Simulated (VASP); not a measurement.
Wanted: the native input for a VASP 6.6.1 run.

| Property | Result |
| --- | --- |
| Task | single point |
| Functional | PBE |
| Potentials or basis | VASP PAW PBE potentials, release 64 (Li_sv, Br) |
| Cutoff | 750 eV |
| k mesh | 3 × 3 × 3 |
| Occupations | gaussian, width 0.01 eV |
| Spin | no spin polarisation |
| Dipole correction | no |
| Further INCAR settings | ALGO = Normal; EDIFF = 1e-06; NBANDS = 12 |

The structure of LiBr lies in POSCAR:

```
LiBr
1.0
    0.0000000000      2.7506500000      2.7506500000
    2.7506500000      0.0000000000      2.7506500000
    2.7506500000      2.7506500000      0.0000000000
Li Br
1 1
Direct
    0.0065874994      0.0009193958     -0.0001885748
    0.4994278479      0.4999201465      0.5000163786
```

One way to write it, as run:

INCAR

```
  PREC = Accurate
  ENCUT = 750
  EDIFF = 1E-6
  ISMEAR = 0
  SIGMA = 0.01
  LREAL = F
  LASPH = T
  NELM = 120
  ALGO = Normal
  ISIF = 2
  LWAVE = F
  LCHARG = F
  GGA = PE
  NBANDS = 12
  GGA_COMPAT = F
```

KPOINTS

```
Automatic mesh
0
Gamma
  3 3 3
```

Potentials or basis: VASP PAW PBE potentials, release 64 (Li_sv, Br).

The run is started by

```console
$ cat potpaw_PBE.64/Li_sv/POTCAR potpaw_PBE.64/Br/POTCAR > POTCAR
$ mpirun -np 1 vasp_std > vasp.out
```

It gave:

* Pressure: 0.9 GPa
* Largest force: 0.013 eV/Å
* Band gap on the k mesh: 4.93 eV

Caveat: the k points lie up to 0.66 Å⁻¹ apart.

Wall time 23 s on 1 thread of Intel Xeon 8259CL (shared host), peak memory 0.21 GiB.
